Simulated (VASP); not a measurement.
# AlInC4N4 (P-43m) in VASP: notebook

The runs below take AlInC4N4 through relaxation of cell and atoms, single point, with PBE.

All numbers are computed with VASP 6.6.1; they aren't measurements. Logs are shortened: lines on timing, memory, paths and dates and some standing lists are left out, and cuts for length are marked.

**1. The cell of the first run**

The structure is cubic, space group P-43m (No. 215). The conventional cell has a = 5.928 Å, b = 5.928 Å, c = 5.928 Å, α = 90.00°, β = 90.00°, γ = 90.00°. Within 2.6 Å of Al (site symmetry -43m) lie 4 N at 1.96 Å. Within 2.7 Å of In (site symmetry -43m) lie 4 C at 2.00 Å. C (site symmetry 3m) has 1 N at 1.17 Å within 1.6 Å. Within 1.6 Å of N (site symmetry 3m) lie 1 C at 1.17 Å.

**2. Relaxation of cell and atoms, PBE**

File INCAR:

```
ALGO = Normal
EDIFF = 1E-6
EDIFFG = -0.04
ENCUT = 600
GGA = PE
IBRION = 2
ISIF = 3
ISMEAR = 0
LASPH = True
LCHARG = False
LREAL = False
LWAVE = False
NELM = 80
NSW = 90
PREC = Accurate
SIGMA = 0.1
```

File KPOINTS:

```
k-points
0
Gamma
  4 4 4
```

File POSCAR:

```
AlInC4N4
1.0
    5.9276552100      0.0000000000      0.0000000000
    0.0000000000      5.9276552100      0.0000000000
    0.0000000000      0.0000000000      5.9276552100
Al In C N
1 1 4 4
Direct
    0.5000000000      0.5000000000      0.5000000000
    0.0000000000      0.0000000000      0.0000000000
    0.1948962700      0.1948962700      0.1948962700
    0.1948962700      0.8051037300      0.8051037300
    0.8051037300      0.1948962700      0.8051037300
    0.8051037300      0.8051037300      0.1948962700
    0.3088536100      0.3088536100      0.3088536100
    0.3088536100      0.6911463900      0.6911463900
    0.6911463900      0.3088536100      0.6911463900
    0.6911463900      0.6911463900      0.3088536100
```

Potentials or basis: VASP PAW PBE potentials, release 64 (Al, In_d, C, N).

On the command line:

```sh
$ cat potpaw_PBE.64/Al/POTCAR potpaw_PBE.64/In_d/POTCAR potpaw_PBE.64/C/POTCAR potpaw_PBE.64/N/POTCAR > POTCAR
$ mpirun -np 1 vasp_std > vasp.out
```

OUTCAR:

```text
EDIFF = 1E-6
   EDIFFG = -0.04
   ENCUT = 600
   GGA = PE
   IBRION = 2
   ISIF = 3
   ISMEAR = 0
   LASPH = True
   LREAL = False
   NELM = 80
   NSW = 90
   PREC = Accurate

 ion  position               nearest neighbor table
   1  0.500  0.500  0.500-   7 1.96   8 1.96   9 1.96  10 1.96
   2  0.000  0.000  0.000-   3 2.00   4 2.00   5 2.00   6 2.00
   3  0.195  0.195  0.195-   7 1.17   2 2.00
   4  0.195  0.805  0.805-   8 1.17   2 2.00
   5  0.805  0.195  0.805-   9 1.17   2 2.00
   6  0.805  0.805  0.195-  10 1.17   2 2.00
   7  0.309  0.309  0.309-   3 1.17   1 1.96
   8  0.309  0.691  0.691-   4 1.17   1 1.96
   9  0.691  0.309  0.691-   5 1.17   1 1.96
  10  0.691  0.691  0.309-   6 1.17   1 1.96

  LATTYP: Found a simple cubic cell.
 ALAT       =     5.9276552100

  Lattice vectors:

 A1 = (   5.9276552100,   0.0000000000,   0.0000000000)
 A2 = (   0.0000000000,   5.9276552100,   0.0000000000)
 A3 = (   0.0000000000,   0.0000000000,   5.9276552100)

Analysis of symmetry for initial positions (statically):
=====================================================================
 Subroutine PRICEL returns:
 Original cell was already a primitive cell.

 Routine SETGRP: Setting up the symmetry group for a
 simple cubic supercell.

 Subroutine GETGRP returns: Found 24 space group operations
 (whereof 24 operations were pure point group operations)
 out of a pool of 48 trial point group operations.

The static configuration has the point symmetry T_d .

Analysis of symmetry for dynamics (positions and initial velocities):
=====================================================================
 Subroutine PRICEL returns:
 Original cell was already a primitive cell.

 Routine SETGRP: Setting up the symmetry group for a
 simple cubic supercell.

 Subroutine GETGRP returns: Found 24 space group operations
 (whereof 24 operations were pure point group operations)
 out of a pool of 48 trial point group operations.

The dynamic configuration has the point symmetry T_d .

 Subroutine INISYM returns: Found 24 space group operations
 (whereof 24 operations are pure point group operations),
 and found     1 'primitive' translations

----------------------------------------------------------------------------------------

                                     Primitive cell

  volume of cell :     208.2806

  direct lattice vectors                    reciprocal lattice vectors
     5.927655210  0.000000000  0.000000000     0.168700770  0.000000000  0.000000000
     0.000000000  5.927655210  0.000000000     0.000000000  0.168700770  0.000000000
     0.000000000  0.000000000  5.927655210     0.000000000  0.000000000  0.168700770

  length of vectors
     5.927655210  5.927655210  5.927655210     0.168700770  0.168700770  0.168700770

  position of ions in fractional coordinates (direct lattice)
     0.500000000  0.500000000  0.500000000
     0.000000000  0.000000000  0.000000000
     0.194896270  0.194896270  0.194896270
     0.194896270  0.805103730  0.805103730
     0.805103730  0.194896270  0.805103730
     0.805103730  0.805103730  0.194896270
     0.308853610  0.308853610  0.308853610
     0.308853610  0.691146390  0.691146390
     0.691146390  0.308853610  0.691146390
     0.691146390  0.691146390  0.308853610

  ion indices of the primitive-cell ions
   primitive index   ion index
                 1           1
                 2           2
                 3           3
                 4           4
                 5           5
                 6           6
                 7           7
                 8           8
                 9           9
                10          10

----------------------------------------------------------------------------------------

 KPOINTS: k-points

Automatic generation of k-mesh.
 Grid dimensions read from file:
 generate k-points for:    4    4    4

 Generating k-lattice:

  Cartesian coordinates                     Fractional coordinates (reciprocal lattice)
[... 45 lines left out ...]
   EFERMI_NEDOS =   21; number of points for ismear=-14 and -15
   IALGO  =     38    algorithm
   IMIX   =      4    mixing-type and parameters
     AMIX     =   0.40;   BMIX     =  1.00
     AMIX_MAG =   1.60;   BMIX_MAG =  1.00
  volume/ion in A,a.u.               =      20.83       140.55
  Fermi-wavevector in a.u.,A,eV,Ry     =   1.030844  1.948013 14.458090  1.062640
  Thomas-Fermi vector in A             =   2.164963
   LORBIT       =      0    0 simple, 1 ext, 2 COOP (PROOUT), +10 PAW based schemes
   GGA     = PE    functional components
   LHFCALC =     F    Hartree Fock is set to
   AEXX    =    0.0000 exact exchange contribution
   IVDW    =     0    specifies the selected vdW correction
   LEPSILON=     F    determine dielectric tensor
   LRPA    =     F    only Hartree local field effects (RPA)
 conjugate gradient relaxation of ions
 non-spin polarized calculation
 Gauss-broadening in eV      SIGMA  =   0.10
  energy-cutoff  :      600.00
  volume of cell :      208.28
 maximum number of plane-waves:      6984
 NGX is ok and might be reduce to    48

--------------------------------------- Ionic step        1  -------------------------------------------

 number of electron      52.0000000 magnetization

 Free energy of the ion-electron system (eV)
  ---------------------------------------------------
  ext. energy  EPLUGINS =         0.00000000
  ---------------------------------------------------
  free energy    TOTEN  =       -70.48297286 eV

  energy without entropy =      -70.43218974  energy(sigma->0) =      -70.45758130

------------------------ aborting loop because EDIFF is reached ----------------------------------------

  FORCE on cell =-STRESS in cart. coord.  units (eV):
  Direction    XX          YY          ZZ          XY          YZ          ZX
  --------------------------------------------------------------------------------------
  -------------------------------------------------------------------------------------
  Total        5.5500308      5.5500308      5.5500308      0.0000000      0.0000000      0.0000000
  in kB       42.6930487     42.6930487     42.6930487      0.0000000      0.0000000      0.0000000
  external PRESSURE =      42.6930487 kB  Pullay stress =       0.0000000 kB
[... 113 lines left out ...]
  FREE ENERGIE OF THE ION-ELECTRON SYSTEM (eV)
  ---------------------------------------------------
  free  energy   TOTEN  =       -70.8948034662 eV

  energy  without entropy=      -70.8398946735  energy(sigma->0) =      -70.86734907

[... ionic steps 4 to 13 ...]

--------------------------------------- Ionic step       14  -------------------------------------------

 number of electron      52.0000024 magnetization

------------------------ aborting loop because EDIFF is reached ----------------------------------------

  FORCE on cell =-STRESS in cart. coord.  units (eV):
  Direction    XX          YY          ZZ          XY          YZ          ZX
  --------------------------------------------------------------------------------------
  -------------------------------------------------------------------------------------
  Total        0.1941051      0.1941051      0.1941051      0.0000000      0.0000000     -0.0000000
  in kB        1.4516165      1.4516165      1.4516165      0.0000000      0.0000000     -0.0000000
  external PRESSURE =       1.4516165 kB  Pullay stress =       0.0000000 kB
[... 73 lines left out ...]
  energy  without entropy=      -71.7935270927  energy(sigma->0) =      -71.82056146

--------------------------------------- Ionic step       16  -------------------------------------------

 number of electron      52.0000024 magnetization

 Free energy of the ion-electron system (eV)
  ---------------------------------------------------
  ext. energy  EPLUGINS =         0.00000000
  ---------------------------------------------------
  free energy    TOTEN  =       -71.84778245 eV

  energy without entropy =      -71.79371773  energy(sigma->0) =      -71.82075009

 E-fermi :   2.3895     XC(G=0):  -7.1072

 val. band max:        2.3789648694   @ k =   0.5000   0.2500   0.0000
 cond. band min:       2.3973764948   @ k =   0.2500   0.2500   0.0000
 fundamental gap:      0.0184116254
 Fermi energy:         2.3895193264

 k-point     1 :       0.0000    0.0000    0.0000
  band No.  band energies     occupation
      1     -18.1091      2.00000
      2     -17.8898      2.00000
      3     -17.8898      2.00000
      4     -17.8898      2.00000
      5     -14.3447      2.00000
      6     -14.3447      2.00000
[... 376 lines left out ...]
  FREE ENERGIE OF THE ION-ELECTRON SYSTEM (eV)
  ---------------------------------------------------
  free  energy   TOTEN  =       -71.8477824464 eV

  energy  without entropy=      -71.7937177257  energy(sigma->0) =      -71.82075009

 reached required accuracy - stopping structural energy minimisation
```

Wall time 6.3 min (1 thread of AMD EPYC 9R45 (Zen 5), shared host); peak memory 0.37 GiB.

What came out:

* Free energy: -71.8478 eV
* Relaxed volume: 21.44 Å³/atom
* Relaxed cell: a = 5.985 Å, b = 5.985 Å, c = 5.985 Å, α = 90.00°, β = 90.00°, γ = 90.00°
* Space group after relaxing (to 0.1 Å): P-43m (No. 215)
* Energy gained by relaxing: 136.5 meV/atom
* Ionic steps: 16
* Pressure after relaxing: 0.2 GPa
* Largest force after relaxing: 0.038 eV/Å
* Band gap on the k mesh: zero (bands 26 and 27 overlap by 0.36 eV)

Forces on the atoms (eV/Å):
```
Al   0.000  0.000  0.000
In   0.000  0.000  0.000
C   -0.016 -0.016 -0.016
C   -0.016  0.016  0.016
C    0.016 -0.016  0.016
C    0.016  0.016 -0.016
N    0.022  0.022  0.022
N    0.022 -0.022 -0.022
N   -0.022  0.022 -0.022
N   -0.022 -0.022  0.022
```

Step by step:
| step | energy change (eV) | largest force (eV/Å) | pressure (GPa) | volume (Å³) |
| --- | --- | --- | --- | --- |
| 1 | 0.0000 | 3.6984 | 4.27 | 208.28 |
| 2 | 2.0875 | 10.2283 | -10.30 | 225.46 |
| 3 | -0.4118 | 4.8134 | -1.61 | 212.74 |
| 4 | -1.1404 | 2.4172 | -2.40 | 217.35 |
| 5 | -1.3198 | 0.7088 | -2.34 | 221.22 |
| 6 | -1.3178 | 1.5164 | 0.18 | 217.79 |
| 7 | -1.3401 | 0.4273 | -1.13 | 219.52 |
| 8 | -1.3550 | 0.2539 | -0.74 | 217.58 |
| 9 | -1.3629 | 0.1440 | -0.21 | 215.17 |
| 10 | -1.3630 | 0.1706 | -0.14 | 214.81 |
| 11 | -1.3632 | 0.2526 | 0.25 | 214.37 |
| 12 | -1.3636 | 0.1364 | 0.08 | 214.57 |
| 13 | -1.3644 | 0.0620 | 0.11 | 214.42 |
| 14 | -1.3646 | 0.0467 | 0.15 | 214.24 |
| 15 | -1.3646 | 0.0442 | 0.14 | 214.26 |
| 16 | -1.3648 | 0.0376 | 0.15 | 214.41 |

Final structure:
```
Al In C N
1.0
     5.98528    0.00000    0.00000
     0.00000    5.98528    0.00000
     0.00000    0.00000    5.98528
Al In C N
1 1 4 4
Direct
  0.50000 0.50000 0.50000
  0.00000 0.00000 0.00000
  0.20825 0.20825 0.20825
  0.20825 0.79175 0.79175
  0.79175 0.20825 0.79175
  0.79175 0.79175 0.20825
  0.32282 0.32282 0.32282
  0.32282 0.67718 0.67718
  0.67718 0.32282 0.67718
  0.67718 0.67718 0.32282
```

Caveat: spin-orbit coupling is left out, which moves the levels of the heavy elements.

**3. Relaxation of cell and atoms, PBE**

This run uses another cell than the first one, of 21.45 Å³/atom.

File INCAR:

```
PREC = Accurate
ENCUT = 600
EDIFF = 1E-7
ISMEAR = 0
SIGMA = 0.1
LREAL = False
LASPH = True
NELM = 100
ALGO = Normal
ISIF = 3
LWAVE = False
LCHARG = False
GGA = PE
IBRION = 2
NSW = 100
EDIFFG = -0.01
```

File KPOINTS:

```
Automatic mesh
0
Gamma
  6 6 6
```

File POSCAR:

```
AlInC4N4
1.0
    5.9861454742      0.0000000000      0.0000000000
    0.0000000000      5.9861454742      0.0000000000
    0.0000000000      0.0000000000      5.9861454742
Al In C N
1 1 4 4
Direct
    0.5000000000      0.5000000000      0.5000000000
    0.0000000000      0.0000000000      0.0000000000
    0.2084210447      0.2084210447      0.2084210447
    0.2084210447      0.7915789553      0.7915789553
    0.7915789553      0.2084210447      0.7915789553
    0.7915789553      0.7915789553      0.2084210447
    0.3227445202      0.3227445202      0.3227445202
    0.3227445202      0.6772554798      0.6772554798
    0.6772554798      0.3227445202      0.6772554798
    0.6772554798      0.6772554798      0.3227445202
```

Potentials or basis: VASP PAW PBE potentials, release 64 (Al, In_d, C, N).

On the command line:

```sh
$ cat potpaw_PBE.64/Al/POTCAR potpaw_PBE.64/In_d/POTCAR potpaw_PBE.64/C/POTCAR potpaw_PBE.64/N/POTCAR > POTCAR
$ mpirun -np 1 vasp_std > vasp.out
```

Wall time 3.8 min (1 thread of AMD EPYC 9R45 (Zen 5), shared host); peak memory 0.42 GiB.

The run converged. Its results:

* Free energy: -71.8525 eV
* Relaxed volume: 21.46 Å³/atom
* Relaxed cell: a = 5.987 Å, b = 5.987 Å, c = 5.987 Å, α = 90.00°, β = 90.00°, γ = 90.00°
* Space group after relaxing (to 0.1 Å): P-43m (No. 215)
* Energy gained by relaxing: 0.2 meV/atom
* Ionic steps: 4
* Pressure after relaxing: 0.1 GPa
* Largest force after relaxing: 0.008 eV/Å
* Band gap on the k mesh: zero (bands 26 and 27 overlap by 0.35 eV)

Forces on the atoms (eV/Å):
```
Al   0.000  0.000  0.000
In   0.000  0.000  0.000
C    0.005  0.005  0.005
C    0.005 -0.005 -0.005
C   -0.005  0.005 -0.005
C   -0.005 -0.005  0.005
N   -0.001 -0.001 -0.001
N   -0.001  0.001  0.001
N    0.001 -0.001  0.001
N    0.001  0.001 -0.001
```

Step by step:
| step | energy change (eV) | largest force (eV/Å) | pressure (GPa) | volume (Å³) |
| --- | --- | --- | --- | --- |
| 1 | 0.0000 | 0.3119 | 0.36 | 214.51 |
| 2 | 0.1649 | 2.8385 | -2.65 | 216.00 |
| 3 | -0.0018 | 0.0139 | 0.05 | 214.64 |
| 4 | -0.0018 | 0.0080 | 0.06 | 214.64 |

Final structure:
```
Al In C N
1.0
     5.98739    0.00000    0.00000
     0.00000    5.98739    0.00000
     0.00000    0.00000    5.98739
Al In C N
1 1 4 4
Cartesian
  2.9937 2.9937 2.9937
  0.0000 0.0000 0.0000
  1.2471 1.2471 1.2471
  1.2471 4.7403 4.7403
  4.7403 1.2471 4.7403
  4.7403 4.7403 1.2471
  1.9332 1.9332 1.9332
  1.9332 4.0542 4.0542
  4.0542 1.9332 4.0542
  4.0542 4.0542 1.9332
```

Levels at points of the mesh, in eV from the Fermi level:
```
           k point  band 24  band 25  band 26  band 27  band 28  band 29
(0.00, 0.00, 0.00)    -6.23    -6.23    -0.19    -0.19    -0.19     0.54
(0.50, 0.00, 0.00)    -6.06    -6.06     0.06     0.06     0.07     0.39
(0.50, 0.50, 0.00)    -6.09    -6.09     0.15     0.21     0.41     0.41
(0.50, 0.50, 0.50)    -6.11    -6.11     0.17     0.17     0.17     0.74
```

Caveat: spin-orbit coupling is left out, which moves the levels of the heavy elements.

**4. Single point, PBE, collinear spin, ferromagnetic start**

File INCAR:

```
SYSTEM = AlInC4N4
PREC = Accurate
ENCUT = 520
EDIFF = 1E-6
ISMEAR = 0
SIGMA = 0.1
LREAL = .False.
LASPH = .True.
NELM = 150
ALGO = Normal
ISIF = 2
LWAVE = .False.
LCHARG = .True.
ISPIN = 2
MAGMOM = 0 0 1 1 1 1 1 1 1 1
LORBIT = 11
GGA = PE
LELF = .True.
LVHAR = .True.
NBANDS = 41
```

File KPOINTS:

```
Automatic mesh
0
Gamma
  4 4 4
  0 0 0
```

File POSCAR:

```
AlInC4N4
1.0
    5.9276552100      0.0000000000      0.0000000000
    0.0000000000      5.9276552100      0.0000000000
    0.0000000000      0.0000000000      5.9276552100
Al In C N
1 1 4 4
Direct
    0.5000000000      0.5000000000      0.5000000000
    0.0000000000      0.0000000000      0.0000000000
    0.1948962700      0.1948962700      0.1948962700
    0.1948962700      0.8051037300      0.8051037300
    0.8051037300      0.1948962700      0.8051037300
    0.8051037300      0.8051037300      0.1948962700
    0.3088536100      0.3088536100      0.3088536100
    0.3088536100      0.6911463900      0.6911463900
    0.6911463900      0.3088536100      0.6911463900
    0.6911463900      0.6911463900      0.3088536100
```

On the command line:

```sh
$ cat potpaw_PBE.64/Al/POTCAR potpaw_PBE.64/In_d/POTCAR potpaw_PBE.64/C/POTCAR potpaw_PBE.64/N/POTCAR > POTCAR
$ mpirun -np 1 vasp_std > vasp.out
```

Run time: 2.1 min. Hardware: 1 thread of AMD EPYC 9R45 (Zen 5), shared host; peak memory 0.44 GiB.

The run converged. Its results:

- Free energy: -70.4730 eV
- Pressure: 4.4 GPa
- Largest force: 3.737 eV/Å
- Net moment: 0.85 μB per cell
- Site moments: Al +0.02; In +0.04; C +0.05; N +0.02 μB
- Valence electrons inside the program's atomic spheres: Al 0.63; In 12.03; C 2.62; N 3.92

Forces in eV/Å, atoms in the order of the input:
```
Al   0.000  0.000  0.000
In   0.000  0.000  0.000
C    0.501  0.501  0.501
C    0.501 -0.501 -0.501
C   -0.501  0.501 -0.501
C   -0.501 -0.501  0.501
N    2.158  2.158  2.158
N    2.158 -2.158 -2.158
N   -2.158  2.158 -2.158
N   -2.158 -2.158  2.158
```

Levels at points of the mesh, in eV from the Fermi level:
Spin up:
| k point | band 22 | band 23 | band 24 | band 25 | band 26 | band 27 | band 28 | band 29 | band 30 | band 31 |
| --- | --- | --- | --- | --- | --- | --- | --- | --- | --- | --- |
| (0.00, 0.00, 0.00) | -6.56 | -6.56 | -6.56 | -6.56 | -0.34 | -0.34 | -0.34 | 0.55 | 0.55 | 1.64 |
| (0.50, 0.00, 0.00) | -6.69 | -6.51 | -6.22 | -6.22 | -0.10 | -0.10 | 0.08 | 0.24 | 1.15 | 1.37 |
| (0.50, 0.50, 0.00) | -6.66 | -6.44 | -6.25 | -6.25 | 0.11 | 0.14 | 0.38 | 0.38 | 1.11 | 1.11 |
| (0.50, 0.50, 0.50) | -6.66 | -6.44 | -6.44 | -6.44 | 0.19 | 0.19 | 0.19 | 0.64 | 0.64 | 2.00 |
Spin down:
| k point | band 21 | band 22 | band 23 | band 24 | band 25 | band 26 | band 27 | band 28 | band 29 | band 30 |
| --- | --- | --- | --- | --- | --- | --- | --- | --- | --- | --- |
| (0.00, 0.00, 0.00) | -6.47 | -6.47 | -6.45 | -6.45 | -6.45 | -0.14 | -0.14 | -0.14 | 0.71 | 0.71 |
| (0.50, 0.00, 0.00) | -6.59 | -6.59 | -6.41 | -6.12 | -6.12 | 0.09 | 0.09 | 0.25 | 0.44 | 1.30 |
| (0.50, 0.50, 0.00) | -6.58 | -6.56 | -6.34 | -6.15 | -6.15 | 0.28 | 0.33 | 0.56 | 0.56 | 1.30 |
| (0.50, 0.50, 0.50) | -6.56 | -6.56 | -6.34 | -6.34 | -6.34 | 0.36 | 0.36 | 0.36 | 0.82 | 0.82 |

Caveat: the cell stands under pressure; a moment this small can come from the mesh or the smearing; spin-orbit coupling is left out, which moves the levels of the heavy elements; forces of over 1 eV/Å act on the atoms, so gaps and moduli don't describe the material at rest.

**5. Overview**

| task | spin | cell | k mesh | cutoff (eV) | gap on the mesh (eV) | pressure (GPa) | relaxed volume (Å³/atom) | largest force (eV/Å) |
| --- | --- | --- | --- | --- | --- | --- | --- | --- |
| relaxation of cell and atoms | off | relaxed from a = 5.928 Å, 10 atoms, atomic positions A | 4 × 4 × 4 | 600 | none | 0.2 | 21.44 | 0.04 |
| relaxation of cell and atoms | off | relaxed from a = 5.986 Å, 10 atoms, atomic positions B | 6 × 6 × 6 | 600 | none | 0.1 | 21.46 | 0.01 |
| single point | collinear, ferromagnetic start | a = 5.928 Å, 10 atoms, atomic positions A | 4 × 4 × 4 | 520 | none | 4.4 | - | 3.74 |

Alike in all rows: level PBE; potentials or basis VASP PAW PBE potentials, release 64 (Al, In_d, C, N); smearing gaussian 0.1 eV.

Caveats: spin-orbit coupling is left out, which moves the levels of the heavy elements; the cell stands under pressure (at least some runs); a moment this small can come from the mesh or the smearing (at least some runs); forces of over 1 eV/Å act on the atoms, so gaps and moduli don't describe the material at rest (at least some runs).

Absolute energies hang on the potentials; compare differences alone.

The gap in the log of VASP goes by the Fermi energy; the results here count the filled bands.